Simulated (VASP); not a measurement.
# WS2 (P6_3/mmc) in VASP: further runs

WS2 is run at these levels: PBE; tasks: single point.

All numbers are computed with VASP 6.6.1; they aren't measurements. Logs are shortened: lines on timing, memory, paths and dates and some standing lists are left out, and cuts for length are marked.

### Step 1. The cell of the first run

Symmetry: P6_3/mmc, No. 194, hexagonal system. The conventional cell has a = 3.060 Å, b = 3.060 Å, c = 15.228 Å, α = 90.00°, β = 90.00°, γ = 120.00°. W (site symmetry -6m2) has 6 S at 2.39 Å and 6 W at 3.06 Å within 3.2 Å. S (site symmetry 3m) has 3 W at 2.39 Å and 7 S at 3.06 to 3.22 Å within 3.3 Å.

### Step 2. Single point, PBE (biaxial strain in the a-b plane: -4.0 %)

INCAR

```
ALGO = Normal
EDIFF = 1E-6
ENCUT = 520
GGA = PE
ISIF = 2
ISMEAR = 0
LASPH = True
LCHARG = True
LELF = True
LREAL = False
LVHAR = True
LWAVE = False
NBANDS = 35
NELM = 100
PREC = Accurate
SIGMA = 0.02
```

KPOINTS

```
k-points
0
Gamma
  12 12 2
```

POSCAR

```
WS2
1.0
    3.0602641500      0.0000000000      0.0000000000
   -1.5301320750      2.6502664962      0.0000000000
    0.0000000000      0.0000000000     15.2281968446
W S
2 4
Direct
    0.3333333333      0.6666666667      0.2500000000
    0.6666666667      0.3333333333      0.7500000000
    0.3333333333      0.6666666667      0.6443777215
    0.6666666667      0.3333333333      0.1443777215
    0.3333333333      0.6666666667      0.8556222785
    0.6666666667      0.3333333333      0.3556222785
```

Potentials or basis: VASP PAW PBE potentials, release 64 (W_sv, S).

Launch:

```console
> cat potpaw_PBE.64/W_sv/POTCAR potpaw_PBE.64/S/POTCAR > POTCAR
> mpirun -np 1 vasp_std > vasp.out
```

OUTCAR:

```text
EDIFF = 1E-6
   ENCUT = 520
   GGA = PE
   ISIF = 2
   ISMEAR = 0
   LASPH = True
   LREAL = False
   NELM = 100
   PREC = Accurate

 ion  position               nearest neighbor table
   1  0.333  0.667  0.250-   4 2.39   6 2.39   4 2.39   6 2.39   4 2.39   6 2.39
   2  0.667  0.333  0.750-   3 2.39   5 2.39   3 2.39   5 2.39   3 2.39   5 2.39
   3  0.333  0.667  0.644-   2 2.39   2 2.39   2 2.39
   4  0.667  0.333  0.144-   1 2.39   1 2.39   1 2.39
   5  0.333  0.667  0.856-   2 2.39   2 2.39   2 2.39
   6  0.667  0.333  0.356-   1 2.39   1 2.39   1 2.39

  LATTYP: Found a hexagonal cell.
 ALAT       =     3.0602641500
 C/A-ratio  =     4.9761053616

  Lattice vectors:

 A1 = (   3.0602641500,   0.0000000000,   0.0000000000)
 A2 = (  -1.5301320750,   2.6502664962,   0.0000000000)
 A3 = (   0.0000000000,   0.0000000000,  15.2281968446)

Analysis of symmetry for initial positions (statically):
=====================================================================
 Subroutine PRICEL returns:
 Original cell was already a primitive cell.

 Routine SETGRP: Setting up the symmetry group for a
 hexagonal supercell.

 Subroutine GETGRP returns: Found 24 space group operations
 (whereof 12 operations were pure point group operations)
 out of a pool of 24 trial point group operations.

The static configuration has the point symmetry D_3d.
 The point group associated with its full space group is D_6h.

Analysis of symmetry for dynamics (positions and initial velocities):
=====================================================================
 Subroutine PRICEL returns:
 Original cell was already a primitive cell.

 Routine SETGRP: Setting up the symmetry group for a
 hexagonal supercell.

 Subroutine GETGRP returns: Found 24 space group operations
 (whereof 12 operations were pure point group operations)
 out of a pool of 24 trial point group operations.

The dynamic configuration has the point symmetry D_3d.
 The point group associated with its full space group is D_6h.

 Subroutine INISYM returns: Found 24 space group operations
 (whereof 12 operations are pure point group operations),
 and found     1 'primitive' translations

----------------------------------------------------------------------------------------

                                     Primitive cell

  volume of cell :     123.5085

  direct lattice vectors                    reciprocal lattice vectors
     3.060264150  0.000000000  0.000000000     0.326769178  0.188660273  0.000000000
    -1.530132075  2.650266496  0.000000000     0.000000000  0.377320545  0.000000000
     0.000000000  0.000000000 15.228196845     0.000000000  0.000000000  0.065667657

  length of vectors
     3.060264150  3.060264150 15.228196845     0.377320545  0.377320545  0.065667657

  position of ions in fractional coordinates (direct lattice)
     0.333333333  0.666666667  0.250000000
     0.666666667  0.333333333  0.750000000
     0.333333333  0.666666667  0.644377721
     0.666666667  0.333333333  0.144377721
     0.333333333  0.666666667  0.855622279
     0.666666667  0.333333333  0.355622279

  ion indices of the primitive-cell ions
   primitive index   ion index
                 1           1
                 2           2
                 3           3
                 4           4
                 5           5
                 6           6

----------------------------------------------------------------------------------------

 KPOINTS: k-points

Automatic generation of k-mesh.
 Grid dimensions read from file:
 generate k-points for:   12   12    2

 Generating k-lattice:

  Cartesian coordinates                     Fractional coordinates (reciprocal lattice)
     0.027230765  0.015721689  0.000000000     0.083333333 -0.000000000  0.000000000
     0.000000000  0.031443379  0.000000000     0.000000000  0.083333333  0.000000000
     0.000000000  0.000000000  0.032833828     0.000000000  0.000000000  0.500000000

  Length of vectors
     0.031443379  0.031443379  0.032833828

  Shift w.r.t. Gamma in fractional coordinates (k-lattice)
     0.000000000  0.000000000  0.000000000

 Subroutine IBZKPT returns following result:
 ===========================================

 Found     38 irreducible k-points:

 Following reciprocal coordinates:
            Coordinates               Weight
  0.000000  0.000000  0.000000      1.000000
  0.083333  0.000000  0.000000      6.000000
  0.166667  0.000000  0.000000      6.000000
  0.250000  0.000000  0.000000      6.000000
  0.333333  0.000000  0.000000      6.000000
  0.416667  0.000000  0.000000      6.000000
[... 16 lines left out ...]
  0.250000  0.000000  0.500000      6.000000
  0.333333  0.000000  0.500000      6.000000
 [... further k-points ...]
   k-points           NKPTS =     38   k-points in BZ     NKDIM =     38   number of bands    NBANDS=     35
   number of dos      NEDOS =    301   number of ions     NIONS =      6
   total plane-waves  NPLWV =  69120
   dimension x,y,z NGX =    24 NGY =   24 NGZ =  120
   dimension x,y,z NGXF=    48 NGYF=   48 NGZF=  240
   ions per type =               2   4
   NGX,Y,Z   is equivalent  to a cutoff of  13.04, 13.04, 13.10 a.u.
   NGXF,Y,Z  is equivalent  to a cutoff of  26.08, 26.08, 26.20 a.u.
 SYSTEM =  unknown system
   PREC   = accura    normal or accurate (medium, high low for compatibility)
   ISTART =      0    job   : 0-new  1-cont  2-samecut
   ICHARG =      2    charge: 1-file 2-atom 10-const
   ISPIN  =      1    spin polarized calculation?
   LNONCOLLINEAR =      F non collinear calculations
   LSORBIT =      F    spin-orbit coupling
   LASPH  =      T    aspherical Exc in radial PAW
   ENCUT  =  520.0 eV  38.22 Ry    6.18 a.u.   5.69  5.69 28.31*2*pi/ulx,y,z
   NELM   =    100;   NELMIN=  2; NELMDL= -5     # of ELM steps
   EDIFF  = 0.1E-05   stopping-criterion for ELM
   LREAL  =      F    real-space projection
   EDIFFG = 0.1E-04   stopping-criterion for IOM
   NSW    =      0    number of steps for IOM
   IBRION =     -1    ionic relax: 0-MD 1-quasi-New 2-CG
   NFREE  =      0    steps in history (QN), initial steepest desc. (CG)
   ISIF   =      2    stress and relaxation
   ISYM   =      2    0-nonsym 1-usesym 2-fastsym
   POTIM  = 0.5000    time-step for ionic-motion
   TEBEG  =    0.0;   TEEND  =   0.0 temperature during run
   PSTRESS=    0.0 pullay stress
   NELECT =      52.0000    total number of electrons
   NUPDOWN=      -1.0000    fix difference up-down
   EMIN   =  10.00;   EMAX   =-10.00  energy-range for DOS
   EFERMI =   0.00;   METHOD = LEGACY
   ISMEAR =     0;   SIGMA  =   0.02  broadening in eV -4-tet -1-fermi 0-gaus
   EFERMI_NEDOS =   21; number of points for ismear=-14 and -15
   IALGO  =     38    algorithm
   IMIX   =      4    mixing-type and parameters
     AMIX     =   0.40;   BMIX     =  1.00
     AMIX_MAG =   1.60;   BMIX_MAG =  1.00
  volume/ion in A,a.u.               =      20.58       138.91
  Fermi-wavevector in a.u.,A,eV,Ry     =   1.226997  2.318689 20.483878  1.505523
  Thomas-Fermi vector in A             =   2.361977
   LORBIT       =      0    0 simple, 1 ext, 2 COOP (PROOUT), +10 PAW based schemes
   GGA     = PE    functional components
   LHFCALC =     F    Hartree Fock is set to
   AEXX    =    0.0000 exact exchange contribution
   IVDW    =     0    specifies the selected vdW correction
   LEPSILON=     F    determine dielectric tensor
   LRPA    =     F    only Hartree local field effects (RPA)
 non-spin polarized calculation
 Gauss-broadening in eV      SIGMA  =   0.02
  energy-cutoff  :      520.00
  volume of cell :      123.51
 maximum number of plane-waves:      3348
 NGX is ok and might be reduce to    24

 number of electron      52.0000007 magnetization

 Free energy of the ion-electron system (eV)
  ---------------------------------------------------
  ext. energy  EPLUGINS =         0.00000000
  ---------------------------------------------------
  free energy    TOTEN  =       -47.02148351 eV

  energy without entropy =      -47.02148351  energy(sigma->0) =      -47.02148351

 E-fermi :   5.2177     XC(G=0):  -9.7188

 val. band max:        5.1351930359   @ k =   0.3333   0.3333   0.0000
 cond. band min:       6.7831352290   @ k =   0.1667   0.1667   0.0000
 fundamental gap:      1.6479421931
 Fermi energy:         5.2176729366

 k-point     1 :       0.0000    0.0000    0.0000
  band No.  band energies     occupation
      1     -68.7591      2.00000
      2     -68.7590      2.00000
      3     -33.0935      2.00000
      4     -33.0935      2.00000
      5     -32.7933      2.00000
      6     -32.7933      2.00000
[... 27 lines left out ...]
     34       8.3574      0.00000
     35      10.7043      0.00000

 k-point     2 :       0.0833    0.0000    0.0000
  band No.  band energies     occupation
      1     -68.7571      2.00000
      2     -68.7571      2.00000
      3     -33.0873      2.00000
      4     -33.0873      2.00000
      5     -32.8276      2.00000
      6     -32.8276      2.00000
[... 27 lines left out ...]
     34       8.5590      0.00000
     35      11.0990      0.00000

 k-point     3 :       0.1667    0.0000    0.0000
  band No.  band energies     occupation
      1     -68.7518      2.00000
      2     -68.7517      2.00000
      3     -33.0703      2.00000
      4     -33.0703      2.00000
      5     -32.9201      2.00000
      6     -32.9201      2.00000
[... 27 lines left out ...]
     34       9.0622      0.00000
     35      11.6070      0.00000
[... 723 lines left out ...]
 k-point    23 :       0.2500    0.0000    0.5000
  band No.  band energies     occupation
      1     -68.7445      2.00000
      2     -68.7445      2.00000
      3     -33.0469      2.00000
      4     -33.0469      2.00000
      5     -33.0443      2.00000
      6     -33.0443      2.00000
[... 27 lines left out ...]
     34       9.5329      0.00000
     35      12.0082      0.00000

 k-point    24 :       0.3333    0.0000    0.5000
  band No.  band energies     occupation
      1     -68.7372      2.00000
      2     -68.7372      2.00000
      3     -33.1661      2.00000
      4     -33.1661      2.00000
      5     -33.0234      2.00000
      6     -33.0234      2.00000
[... 27 lines left out ...]
     34       9.8364      0.00000
     35      11.8985      0.00000

 [... further k-points ...]
[... 5 lines left out ...]
  --------------------------------------------------------------------------------------
  -------------------------------------------------------------------------------------
  Total        8.9020840      8.9020840      1.2757807      0.0000000      0.0000000      0.0000000
  in kB      115.4796148    115.4796148     16.5496829      0.0000000      0.0000000      0.0000000
  external PRESSURE =      82.5029708 kB  Pullay stress =       0.0000000 kB

 VOLUME and BASIS-vectors are now :
 -----------------------------------------------------------------------------
  energy-cutoff  :      520.00
  volume of cell :      123.51
      direct lattice vectors                 reciprocal lattice vectors
     3.060264150  0.000000000  0.000000000     0.326769178  0.188660273  0.000000000
    -1.530132075  2.650266496  0.000000000     0.000000000  0.377320545  0.000000000
     0.000000000  0.000000000 15.228196845     0.000000000  0.000000000  0.065667657

 POSITION                                       TOTAL-FORCE (eV/Angst)
 -----------------------------------------------------------------------------------
     -0.00000      1.76684      3.80705         0.000000     -0.000000      0.000000
      1.53013      0.88342     11.42115        -0.000000      0.000000      0.000000
     -0.00000      1.76684      9.81271         0.000000     -0.000000     -0.204872
      1.53013      0.88342      2.19861         0.000000     -0.000000     -0.204872
     -0.00000      1.76684     13.02958        -0.000000      0.000000      0.204872
      1.53013      0.88342      5.41549         0.000000     -0.000000      0.204872
 -----------------------------------------------------------------------------------
    total drift:                               -0.000000      0.000000     -0.000000

  FREE ENERGIE OF THE ION-ELECTRON SYSTEM (eV)
  ---------------------------------------------------
  free  energy   TOTEN  =       -47.0214835067 eV

  energy  without entropy=      -47.0214835067  energy(sigma->0) =      -47.02148351
```

It took 68 s on 1 thread of Intel Xeon 6975P-C (Granite Rapids), shared host; peak memory 0.31 GiB.

Results:

```yaml
Free_energy: -47.0215 eV
Pressure: 8.3 GPa
Largest_force: 0.205 eV/Å
Band_gap_on_the_k_mesh: 1.65 eV (least direct gap 2.40 eV)
```

Forces on the atoms (eV/Å):
```
W    0.000  0.000  0.000
W    0.000  0.000  0.000
S    0.000  0.000 -0.205
S    0.000  0.000 -0.205
S    0.000  0.000  0.205
S    0.000  0.000  0.205
```

Caveat: the cell differs from its parent crystal (biaxial strain in the a-b plane: -4.0 %); the stress differs along the axes, from 2 to 12 GPa; spin-orbit coupling is left out, which moves the levels of the heavy elements; this functional lacks dispersion, which binds layers or chains, so the pressure and a relaxed spacing across them are unreliable. A k mesh can miss the band edges.

### Step 3. Single point, PBE (biaxial strain in the a-b plane: -2.0 %)

INCAR

```
PREC = Accurate ; ENCUT = 520
EDIFF = 1E-6 ; ISMEAR = 0
SIGMA = 0.02 ; LREAL = False
LASPH = True ; NELM = 60
ALGO = Normal ; ISIF = 2
LWAVE = False ; LCHARG = True
GGA = PE ; LELF = True
LVHAR = True ; NBANDS = 35
```

KPOINTS

```
Automatic mesh
0
Gamma
  12 12 2
```

POSCAR

```
WS2
1.0
    3.1240196532      0.0000000000      0.0000000000
   -1.5620098266      2.7054803816      0.0000000000
    0.0000000000      0.0000000000     15.0497414129
W S
2 4
Direct
    0.3333333333      0.6666666667      0.2500000000
    0.6666666667      0.3333333333      0.7500000000
    0.3333333333      0.6666666667      0.6443541580
    0.6666666667      0.3333333333      0.1443541580
    0.3333333333      0.6666666667      0.8556458420
    0.6666666667      0.3333333333      0.3556458420
```

Potentials or basis: VASP PAW PBE potentials, release 64 (W_sv, S).

Launch:

```console
> cat potpaw_PBE.64/W_sv/POTCAR potpaw_PBE.64/S/POTCAR > POTCAR
> mpirun -np 1 vasp_std > vasp.out
```

It took 67 s on 1 thread of Intel Xeon 6975P-C (Granite Rapids), shared host; peak memory 0.31 GiB.

Results (log left out):

| Property | Result |
| --- | --- |
| Free energy | -47.2818 eV |
| Pressure | 3.7 GPa |
| Largest force | 0.087 eV/Å |
| Band gap on the k mesh | 1.76 eV (least direct gap 2.08 eV) |

Forces in eV/Å, atoms in the order of the input:
```
W    0.000  0.000  0.000
W    0.000  0.000  0.000
S    0.000  0.000 -0.087
S    0.000  0.000 -0.087
S    0.000  0.000  0.087
S    0.000  0.000  0.087
```

Stress tensor (GPa, compression positive):
```
5.30 0.00 0.00
0.00 5.30 0.00
0.00 0.00 0.64
```

Levels at points of the mesh, in eV from the valence-band top:
```
           k point  band 23  band 24  band 25  band 26  band 27  band 28  band 29  band 30
(0.00, 0.00, 0.00)    -1.48    -1.48    -0.51    -0.10     3.01     3.01     3.01     3.01
(0.50, 0.00, 0.00)    -1.14    -1.13    -1.02    -1.02     3.10     3.11     3.38     3.47
(0.00, 0.00, 0.50)    -1.48    -1.48    -0.28    -0.28     3.01     3.01     3.01     3.01
(0.50, 0.00, 0.50)    -1.14    -1.14    -1.02    -1.02     3.11     3.11     3.43     3.43
```

Caveat: the cell differs from its parent crystal (biaxial strain in the a-b plane: -2.0 %); the cell stands under pressure; spin-orbit coupling is left out, which moves the levels of the heavy elements; this functional lacks dispersion, which binds layers or chains, so the pressure and a relaxed spacing across them are unreliable.

### Step 4. Single point, PBE (biaxial strain in the a-b plane: -2.0 %, then relaxed in part)

INCAR

```
ALGO = Normal
EDIFF = 1E-6
ENCUT = 520
GGA = PE
ISIF = 2
ISMEAR = 0
LASPH = T
LCHARG = F
LREAL = F
LWAVE = F
NBANDS = 35
NELM = 100
PREC = Accurate
SIGMA = 0.02
```

KPOINTS

```
k-points
0
Gamma
  12 12 2
```

POSCAR

```
WS2
1.0
    3.1240196532      0.0000000000      0.0000000000
   -1.5620098266      2.7054803816      0.0000000000
    0.0000000000      0.0000000000     15.0927076919
W S
2 4
Direct
    0.3333333333      0.6666666667      0.2500000000
    0.6666666667      0.3333333333      0.7500000000
    0.3333333333      0.6666666667      0.6443777215
    0.6666666667      0.3333333333      0.1443777215
    0.3333333333      0.6666666667      0.8556222785
    0.6666666667      0.3333333333      0.3556222785
```

Launch:

```console
> cat potpaw_PBE.64/W_sv/POTCAR potpaw_PBE.64/S/POTCAR > POTCAR
> mpirun -np 1 vasp_std > vasp.out
```

Wall time 63 s (1 thread of Intel Xeon 6975P-C (Granite Rapids), shared host); peak memory 0.31 GiB.

The run converged. Its results:

* Free energy: -47.2825 eV
* Pressure: 3.4 GPa
* Largest force: 0.003 eV/Å
* Band gap on the k mesh: 1.74 eV (least direct gap 2.09 eV)

Forces in eV/Å, atoms in the order of the input:
```
W    0.000  0.000  0.000
W    0.000  0.000  0.000
S    0.000  0.000 -0.003
S    0.000  0.000 -0.003
S    0.000  0.000  0.003
S    0.000  0.000  0.003
```

Stress tensor (GPa, compression positive):
```
 5.04  0.00  0.00
 0.00  5.04  0.00
 0.00  0.00 -0.03
```

Levels at points of the mesh, in eV from the valence-band top:
| k point | band 24 | band 25 | band 26 | band 27 | band 28 | band 29 |
| --- | --- | --- | --- | --- | --- | --- |
| (0.00, 0.00, 0.00) | -1.46 | -0.53 | -0.12 | 3.00 | 3.00 | 3.00 |
| (0.50, 0.00, 0.00) | -1.12 | -1.02 | -1.02 | 3.11 | 3.11 | 3.37 |
| (0.00, 0.00, 0.50) | -1.46 | -0.30 | -0.30 | 3.00 | 3.00 | 3.00 |
| (0.50, 0.00, 0.50) | -1.13 | -1.02 | -1.02 | 3.11 | 3.11 | 3.42 |

Caveat: the cell differs from its parent crystal (biaxial strain in the a-b plane: -2.0 %, then relaxed in part); the stress differs along the axes, from -0 to 5 GPa; spin-orbit coupling is left out, which moves the levels of the heavy elements; this functional lacks dispersion, which binds layers or chains, so the pressure and a relaxed spacing across them are unreliable. A k mesh can miss the band edges.

(Part 1 of 2 ends here.)
